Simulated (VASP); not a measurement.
Here is a VASP 6.6.1 calculation.

File INCAR:

```
SYSTEM = InGaAs2
  PREC = Accurate
  ENCUT = 520
  EDIFF = 1E-6
  ISMEAR = 0
  SIGMA = 0.01
  LREAL = Auto
  LASPH = .TRUE.
  NELM = 60
  ALGO = Normal
  ISIF = 2
  LWAVE = .FALSE.
  LCHARG = .FALSE.
  GGA = PS
  NBANDS = 106
```

The input KPOINTS:

```
regular mesh
0
G
  8 8 1
  0 0 0
```

The input POSCAR:

```
InGaAs2
1.0
    4.1505046735      0.0000000000      0.0000000000
    0.0000000000      4.1505046735      0.0000000000
    0.0000000000      0.0000000000     29.4786258972
In Ga As
5 5 10
Direct
    0.0000000000      0.0000000000     -0.0145181418
    0.5000000000      0.5000000000      0.0926981177
    0.0000000000      0.0000000000      0.2000000000
    0.5000000000      0.5000000000      0.3073018823
    0.0000000000      0.0000000000      0.4145181418
    0.5000000000      0.5000000000      0.5144807176
    0.0000000000      0.0000000000      0.6072654864
    0.5000000000      0.5000000000      0.7000000000
    0.0000000000      0.0000000000      0.7927345136
    0.5000000000      0.5000000000      0.8855192824
    0.5000000000      0.0000000000      0.0390713145
    0.0000000000      0.5000000000      0.1463485949
    0.5000000000      0.0000000000      0.2536514051
    0.0000000000      0.5000000000      0.3609286855
    0.5000000000      0.0000000000      0.4685003389
    0.0000000000      0.5000000000      0.5609040076
    0.5000000000      0.0000000000      0.6536433840
    0.0000000000      0.5000000000      0.7463566160
    0.5000000000      0.0000000000      0.8390959924
    0.0000000000      0.5000000000      0.9314996611
```

Potentials or basis: VASP PAW PBE potentials, release 64 (In_d, Ga_d, As).

Launch:

```bash
$ cat potpaw_PBE.64/In_d/POTCAR potpaw_PBE.64/Ga_d/POTCAR potpaw_PBE.64/As/POTCAR > POTCAR
$ mpirun -np 1 vasp_std > vasp.out
```

Q: Estimate the band gap on the k mesh.

A: Zero (filled and empty bands touch).

Q: Predict the largest force.

A: 0.015 eV/Å.

Q: Predict the pressure.

A: 0.0 GPa.

Stress tensor (GPa, compression positive):
```
-0.02  0.00  0.00
 0.00 -0.02  0.00
 0.00  0.00  0.10
```

Caveat: semilocal functionals underestimate gaps, and a narrow one can read as zero; the PAW data sets were made with another functional, which shifts forces and pressure a little; spin-orbit coupling is left out, which moves the levels of the heavy elements.

Run time: the PBEsol single point behind this (20 atoms in its input) took 9.7 min of wall time on one MPI rank of AMD EPYC 9R45 (Zen 5). The host was shared with other jobs.
